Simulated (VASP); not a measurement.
A run of VASP 6.6.1:

File INCAR:

```
SYSTEM = ScPt
ALGO = Normal
EDIFF = 1E-6
ENCUT = 500
GGA_COMPAT = .FALSE.
ISIF = 2
ISMEAR = 0
LASPH = .TRUE.
LCHARG = .TRUE.
LELF = .TRUE.
LREAL = .FALSE.
LVHAR = .TRUE.
LWAVE = .FALSE.
NBANDS = 18
NELM = 120
PREC = Accurate
SIGMA = 0.05
```

File KPOINTS:

```
k-points
0
G
  8 8 8
  0 0 0
```

File POSCAR:

```
ScPt
1.0
    3.2261516200      0.0000000000      0.0000000000
    0.0000000000      3.2261516200      0.0000000000
    0.0000000000      0.0000000000      3.2261516200
Sc Pt
1 1
Direct
    0.5000000000      0.5000000000      0.5000000000
    0.0000000000      0.0000000000      0.0000000000
```

Potentials or basis: VASP PAW LDA potentials, release 64 (Sc_sv, Pt).

Launch:

```bash
$ cat potpaw_LDA.64/Sc_sv/POTCAR potpaw_LDA.64/Pt/POTCAR > POTCAR
$ mpirun -np 1 vasp_std > vasp.out
```

Hardware: 1 thread of Intel(R) Xeon(R) Processor (Emerald Rapids), on a shared host.

Problem. Estimate the wall time of this run.

Solution. It took 11 s on 1 thread of Intel(R) Xeon(R) Processor (Emerald Rapids), with other jobs on the host, peak memory 0.14 GiB. Counts: scf iterations 12, k points 35.
